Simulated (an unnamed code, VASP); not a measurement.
**Al2Cu: VASP beside the unnamed code**

```xyz
3
Lattice="-2.0246 2.0246 2.5767 2.0246 -2.0246 2.5767 2.0246 2.0246 -2.5767" Properties=species:S:1:pos:R:3 pbc="T T T"
Al    0.0000    2.0246    1.2884
Al    2.0246    0.0000    1.2884
Cu    0.0000    0.0000    2.5767
```

Change from the starting cell: strain -0.1000 x Voigt [0, 0, 1, 0, 0, 0], atoms carried along.

Alike in both runs: task single point; functional PBEsol; k mesh 16 × 16 × 16; occupations gaussian, width 0.15 eV; no spin polarisation.

|  | VASP | unnamed code |
| --- | --- | --- |
| version | VASP 6.6.1 | unnamed code |
| potentials or method | VASP PAW PBE potentials, release 64 (Al, Cu) | scalar-relativistic, plane waves, PAW |
| plane-wave cutoff (eV) | 520 | 420 |
| valence electrons in the cell | 17 | 25 |

```tsv
	VASP	unnamed code	unnamed code less VASP
gap on the k mesh at the Fermi level (eV)	none	none	-
pressure (GPa)	14.9	14.6	-0.26
traceless stress, the component that is largest in VASP (GPa)	11.30	11.33	+0.031
```

VASP's potentials were made for PBE, not for PBEsol. A gap of «none» marks a metal or a gap that the smearing closes. The functional is the same, so the differences come from potentials, cutoffs and numerics. VASP's potentials hold 17 valence electrons a cell and the unnamed code's 25, so a difference there can come from the potentials and not from the codes.

Run times:

|  | VASP | unnamed code |
| --- | --- | --- |
| wall time | not given | 3.7 s |
| run on | 1 core | 1 thread |
| processor | Intel Xeon Platinum 8488C (Sapphire Rapids) | AMD EPYC 9R45 (Zen 5) |
| launch command | `mpirun -np 1 vasp_std > vasp.out` | `dft run input.yaml --threads 1 --pin off --max-ram 2560MiB --backend cpu --events-out ev --progress --plain --runs-dir out` |

Each run was timed once on a shared host, so it is rough. A run may also have computed things that aren't shown. The unnamed code was a development build.
